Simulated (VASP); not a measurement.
Write the native input for VASP 6.6.1 that does the following.

```yaml
Task: single point
Functional: PBE
Potentials_or_basis: VASP PAW PBE potentials, release 64 (Si, O)
Cutoff: 600 eV
k_mesh: 6 × 6 × 6
Occupations: gaussian, width 0.01 eV
Spin: no spin polarisation
Dipole_correction: no
Further_INCAR_settings: ALGO = Normal; EDIFF = 1e-06; NBANDS = 15
```

The structure of SiO2 lies in POSCAR:

```
SiO2
1.0
    0.0000000000      2.2641691167      2.2641691167
    2.2641691167      0.0000000000      2.2641691167
    2.2641691167      2.2641691167      0.0000000000
Si O
1 2
Direct
    0.0000000000      0.0000000000      0.0000000000
    0.2500000000      0.2500000000      0.2500000000
    0.7500000000      0.7500000000      0.7500000000
```

The input as run:

INCAR

```
SYSTEM = SiO2
PREC = Accurate
ENCUT = 600
EDIFF = 1E-6
ISMEAR = 0
SIGMA = 0.01
LREAL = .FALSE.
LASPH = .TRUE.
NELM = 120
ALGO = Normal
ISIF = 2
LWAVE = .FALSE.
LCHARG = .FALSE.
GGA = PE
NBANDS = 15
GGA_COMPAT = .FALSE.
```

KPOINTS

```
regular mesh
0
G
  6 6 6
  0 0 0
```

Potentials or basis: VASP PAW PBE potentials, release 64 (Si, O).

The run is started by

```bash
$ cat potpaw_PBE.64/Si/POTCAR potpaw_PBE.64/O/POTCAR > POTCAR
$ mpirun -np 1 vasp_std > vasp.out
```

It gave:

```json
{
  "Pressure": "10.0 GPa",
  "Band gap on the k mesh": "2.06 eV"
}
```

Caveat: the cell stands under pressure; the structure was generated, so it needn't be the stable form of SiO2.

Run time: 8.9 s on 1 thread of Intel Xeon 8259CL, on a shared host, peak memory 0.15 GiB.
